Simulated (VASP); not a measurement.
## TaC: single point with r2SCAN

System: TaC, a slab with vacuum.

```
Ta C
1.0
     3.15505    0.00000    0.00000
     0.00000    4.46191    0.00000
     0.00000    0.00000   24.46514
Ta C
7 7
Direct
  0.50000 0.50000 0.30656
  0.00000 0.00000 0.37104
  0.50000 0.50000 0.43552
  0.00000 0.00000 0.50000
  0.50000 0.50000 0.56448
  0.00000 0.00000 0.62896
  0.50000 0.50000 0.69344
  0.50000 0.00000 0.30656
  0.00000 0.50000 0.37104
  0.50000 0.00000 0.43552
  0.00000 0.50000 0.50000
  0.50000 0.00000 0.56448
  0.00000 0.50000 0.62896
  0.50000 0.00000 0.69344
```

| Item | Value |
| --- | --- |
| Program | VASP 6.6.1 |
| Task | single point |
| Functional | r2SCAN |
| Potentials or basis | VASP PAW PBE potentials, release 64 (Ta_pv, C) |
| Cutoff | 580 eV |
| k mesh | 11 × 8 × 1 |
| Occupations | gaussian, width 0.1 eV |
| Spin | no spin polarisation |

* Largest force: 2.889 eV/Å
* Band gap on the k mesh: zero (an odd number of electrons rules out a gap without spin polarisation)

Forces in eV/Å, atoms in the order of the input:
```
Ta   0.000  0.000  2.889
Ta   0.000  0.000 -1.263
Ta   0.000  0.000 -0.564
Ta   0.000  0.000  0.000
Ta   0.000  0.000  0.564
Ta   0.000  0.000  1.263
Ta   0.000  0.000 -2.889
C    0.000  0.000 -0.133
C    0.000  0.000 -1.394
C    0.000  0.000  0.038
C    0.000  0.000  0.000
C    0.000  0.000 -0.038
C    0.000  0.000  1.394
C    0.000  0.000  0.133
```

Levels at points of the mesh, in eV from the Fermi level:
```tsv
k point	band 51	band 52	band 53	band 54	band 55	band 56
(0.00, 0.00, 0.00)	-0.76	-0.59	-0.35	-0.07	0.08	0.21
(0.00, 0.50, 0.00)	-1.26	-0.91	0.45	0.46	0.49	0.88
```

It took 36 min on 4 MPI ranks on Oxide Virtual Turin-like Processor, on a shared host, peak memory 0.87 GiB a rank.

Caveat: the PAW data sets were made with another functional, which shifts forces and pressure a little; spin-orbit coupling is left out, which moves the levels of the heavy elements; an odd number of electrons without spin polarisation forces a metal; a magnetic or distorted state may lie lower.
